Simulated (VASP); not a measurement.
# CsRe (Fm-3m) in VASP: single point with r2SCAN

Aim: the single point of CsRe with r2SCAN.

All numbers are computed with VASP 6.6.1; they aren't measurements. Logs are shortened: lines on timing, memory, paths and dates and some standing lists are left out, and cuts for length are marked.

### 1 The cell of the first run

It takes space group Fm-3m (No. 225, cubic). Conventional cell: a = 6.513 Å, b = 6.513 Å, c = 6.513 Å, α = 90.00°, β = 90.00°, γ = 90.00°. Cs (site symmetry m-3m) has 6 Re at 3.26 Å within 4.3 Å. Within 4.3 Å of Re (site symmetry m-3m) lie 6 Cs at 3.26 Å.

### 2 Single point, r2SCAN

The input, POSCAR:

```
CsRe
1.0
    0.0000000000      3.2567480000      3.2567480000
    3.2567480000      0.0000000000      3.2567480000
    3.2567480000      3.2567480000      0.0000000000
Cs Re
1 1
Direct
    0.0000000000      0.0000000000      0.0000000000
    0.5000000000      0.5000000000      0.5000000000
```

The input, INCAR.step1:

```
SYSTEM = CsRe
PREC = Accurate
ENCUT = 660
ISMEAR = -1
SIGMA = 0.1
LREAL = .False.
LASPH = .True.
NELM = 120
NBANDS = 15
GGA = PE
ALGO = Normal
EDIFF = 1E-5
LWAVE = .True.
LCHARG = .False.
GGA_COMPAT = .False.
```

The input, INCAR.step2:

```
SYSTEM = CsRe
PREC = Accurate
ENCUT = 660
EDIFF = 1E-6
ISMEAR = -1
SIGMA = 0.1
LREAL = .False.
LASPH = .True.
NELM = 120
ALGO = Normal
ISIF = 2
LWAVE = .False.
LCHARG = .False.
METAGGA = R2SCAN
LMIXTAU = .True.
NBANDS = 15
ISTART = 1
GGA_COMPAT = .False.
```

The input, KPOINTS:

```
regular mesh
0
Gamma
  9 9 9
  0 0 0
```

Potentials or basis: VASP PAW PBE potentials, release 64 (Cs_sv, Re).

Run with:

```bash
> cat potpaw_PBE.64/Cs_sv/POTCAR potpaw_PBE.64/Re/POTCAR > POTCAR
> cp INCAR.step1 INCAR
> mpirun -np 1 vasp_std > vasp.out
> cp INCAR.step2 INCAR
> mpirun -np 1 vasp_std > vasp.out
```

OUTCAR:

```text
SYSTEM = CsRe
   PREC = Accurate
   ENCUT = 660
   EDIFF = 1E-6
   ISMEAR = -1
   LREAL = .False.
   LASPH = .True.
   NELM = 120
   ISIF = 2
   METAGGA = R2SCAN
   ISTART = 1

 ion  position               nearest neighbor table
   1  0.000  0.000  0.000-   2 3.26   2 3.26   2 3.26   2 3.26   2 3.26   2 3.26
   2  0.500  0.500  0.500-   1 3.26   1 3.26   1 3.26   1 3.26   1 3.26   1 3.26

  LATTYP: Found a face centered cubic cell.
 ALAT       =     6.5134960000

  Lattice vectors:

 A1 = (   0.0000000000,   3.2567480000,   3.2567480000)
 A2 = (   3.2567480000,   0.0000000000,   3.2567480000)
 A3 = (   3.2567480000,   3.2567480000,   0.0000000000)

Analysis of symmetry for initial positions (statically):
=====================================================================
 Subroutine PRICEL returns:
 Original cell was already a primitive cell.

 Routine SETGRP: Setting up the symmetry group for a
 face centered cubic supercell.

 Subroutine GETGRP returns: Found 48 space group operations
 (whereof 48 operations were pure point group operations)
 out of a pool of 48 trial point group operations.

The static configuration has the point symmetry O_h .

Analysis of symmetry for dynamics (positions and initial velocities):
=====================================================================
 Subroutine PRICEL returns:
 Original cell was already a primitive cell.

 Routine SETGRP: Setting up the symmetry group for a
 face centered cubic supercell.

 Subroutine GETGRP returns: Found 48 space group operations
 (whereof 48 operations were pure point group operations)
 out of a pool of 48 trial point group operations.

The dynamic configuration has the point symmetry O_h .

 Subroutine INISYM returns: Found 48 space group operations
 (whereof 48 operations are pure point group operations),
 and found     1 'primitive' translations

----------------------------------------------------------------------------------------

                                     Primitive cell

  volume of cell :      69.0848

  direct lattice vectors                    reciprocal lattice vectors
     0.000000000  3.256748000  3.256748000    -0.153527384  0.153527384  0.153527384
     3.256748000  0.000000000  3.256748000     0.153527384 -0.153527384  0.153527384
     3.256748000  3.256748000  0.000000000     0.153527384  0.153527384 -0.153527384

  length of vectors
     4.605737191  4.605737191  4.605737191     0.265917229  0.265917229  0.265917229

  position of ions in fractional coordinates (direct lattice)
[... 83 lines left out ...]
   IBRION =     -1    ionic relax: 0-MD 1-quasi-New 2-CG
   NFREE  =      0    steps in history (QN), initial steepest desc. (CG)
   ISIF   =      2    stress and relaxation
   ISYM   =      2    0-nonsym 1-usesym 2-fastsym
   POTIM  = 0.5000    time-step for ionic-motion
   TEBEG  =    0.0;   TEEND  =   0.0 temperature during run
   PSTRESS=    0.0 pullay stress
   NELECT =      16.0000    total number of electrons
   NUPDOWN=      -1.0000    fix difference up-down
   EMIN   =  10.00;   EMAX   =-10.00  energy-range for DOS
   EFERMI =   0.00;   METHOD = LEGACY
   ISMEAR =    -1;   SIGMA  =   0.10  broadening in eV -4-tet -1-fermi 0-gaus
   EFERMI_NEDOS =   21; number of points for ismear=-14 and -15
   IALGO  =     38    algorithm
   IMIX   =      4    mixing-type and parameters
     AMIX     =   0.40;   BMIX     =  1.00
     AMIX_MAG =   1.60;   BMIX_MAG =  1.00
  volume/ion in A,a.u.               =      34.54       233.10
  Fermi-wavevector in a.u.,A,eV,Ry     =   1.005358  1.899851 13.752012  1.010744
  Thomas-Fermi vector in A             =   2.138032
   LORBIT       =      0    0 simple, 1 ext, 2 COOP (PROOUT), +10 PAW based schemes
   METAGGA = R2SCAN    functional components
   LHFCALC =     F    Hartree Fock is set to
   AEXX    =    0.0000 exact exchange contribution
   IVDW    =     0    specifies the selected vdW correction
   LEPSILON=     F    determine dielectric tensor
   LRPA    =     F    only Hartree local field effects (RPA)
 non-spin polarized calculation
  energy-cutoff  :      660.00
  volume of cell :       69.08
 maximum number of plane-waves:      2697
   NGX = 19   NGY = 19   NGZ = 19

 number of electron      16.0000000 magnetization

 Free energy of the ion-electron system (eV)
  ---------------------------------------------------
  ext. energy  EPLUGINS =         0.00000000
  ---------------------------------------------------
  free energy    TOTEN  =       -69.27790534 eV

  energy without entropy =      -69.05258317  energy(sigma->0) =      -69.16524426

 E-fermi :   2.1801     XC(G=0):  -9.7739

 val. band max:        2.1750011602   @ k =  -0.2222   0.1111   0.0000
 cond. band min:       2.1810430561   @ k =   0.4444   0.3333   0.0000
 fundamental gap:      0.0060418959
 Fermi energy:         2.1800555279

 k-point     1 :       0.0000    0.0000    0.0000
  band No.  band energies     occupation
      1     -20.1987      2.00000
      2      -6.4521      2.00000
      3      -6.4521      2.00000
      4      -6.4521      2.00000
      5      -0.6664      2.00000
      6       1.2080      1.99988
      7       1.2081      1.99988
      8       1.2081      1.99988
      9       1.5437      1.99656
     10       1.5444      1.99654
     11       9.1112      0.00000
     12       9.1112      0.00000
     13       9.1112      0.00000
     14       9.7311      0.00000
[... 401 lines left out ...]
      2      -7.1909      2.00000
      3      -6.7281      2.00000
      4      -6.7281      2.00000
      5       0.5169      2.00000
      6       0.5362      2.00000
      7       1.9289      1.84996
      8       2.2623      0.61047
      9       2.2623      0.61037
     10       2.3635      0.27550
     11       5.9418      0.00000
     12       7.8670      0.00000
     13       8.3681      0.00000
     14       8.3681      0.00000
     15      10.9745      0.00000

 [... further k-points ...]
[... 5 lines left out ...]
  --------------------------------------------------------------------------------------
  -------------------------------------------------------------------------------------
  Total       -0.2149358     -0.2149358     -0.2149358     -0.0000000      0.0000000      0.0000000
  in kB       -4.9846759     -4.9846759     -4.9846759     -0.0000000      0.0000000      0.0000000
  external PRESSURE =      -4.9846759 kB  Pullay stress =       0.0000000 kB

 VOLUME and BASIS-vectors are now :
 -----------------------------------------------------------------------------
  energy-cutoff  :      660.00
  volume of cell :       69.08
      direct lattice vectors                 reciprocal lattice vectors
     0.000000000  3.256748000  3.256748000    -0.153527384  0.153527384  0.153527384
     3.256748000  0.000000000  3.256748000     0.153527384 -0.153527384  0.153527384
     3.256748000  3.256748000  0.000000000     0.153527384  0.153527384 -0.153527384

 POSITION                                       TOTAL-FORCE (eV/Angst)
 -----------------------------------------------------------------------------------
      0.00000      0.00000      0.00000        -0.000000      0.000000      0.000000
      3.25675      3.25675      3.25675         0.000000      0.000000     -0.000000
 -----------------------------------------------------------------------------------
    total drift:                                0.000000     -0.000000     -0.000000

  FREE ENERGIE OF THE ION-ELECTRON SYSTEM (eV)
  ---------------------------------------------------
  free  energy   TOTEN  =       -69.2779053398 eV

  energy  without entropy=      -69.0525831744  energy(sigma->0) =      -69.16524426
```

It took 7.7 min on 1 thread of Intel Xeon (Emerald Rapids), shared host; peak memory 0.3 GiB.

What came out:

```
Free energy            : -69.2779 eV
Pressure               : -0.5 GPa
Band gap on the k mesh : zero (bands 8 and 9 overlap by 0.90 eV)
```

Caveat: the PAW data sets were made with another functional, which shifts forces and pressure a little; spin-orbit coupling is left out, which moves the levels of the heavy elements.
